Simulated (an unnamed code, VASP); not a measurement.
One calculation of MgS3, two programs

```
Mg S
1.0
     4.23063    0.00000    0.00000
     0.00000    4.83045    0.00000
     0.00000    0.00000    3.66444
Mg S
1 3
Direct
  0.00000 0.50000 0.10984
  0.50000 0.00000 0.55686
  0.00000 0.00000 0.34525
  0.50000 0.50000 0.65472
```

Alike in both runs: task single point; functional r2SCAN; k mesh 4 × 4 × 6; occupations fermi-dirac, width 0.05 eV; no spin polarisation.

|  | VASP | unnamed code |
| --- | --- | --- |
| version | VASP 6.6.1 | unnamed code |
| potentials or method | VASP PAW PBE potentials, release 64 (Mg, S), cutoff 660 eV | plane waves, PAW |
| valence electrons in the cell | 20 | 28 |

|  | VASP | unnamed code | unnamed code less VASP |
| --- | --- | --- | --- |
| pressure (GPa) | -0.7 | -0.3 | +0.38 |
| traceless stress, the component that is largest in VASP (GPa) | -7.09 | -6.97 | +0.122 |

VASP's potentials were made for PBE, not for r2SCAN. The functional is the same, so the differences come from potentials, cutoffs and numerics. VASP's potentials hold 20 valence electrons a cell and the unnamed code's 28, so a difference there can come from the potentials and not from the codes.

The k mesh is coarse, so the values compare programs but aren't converged.
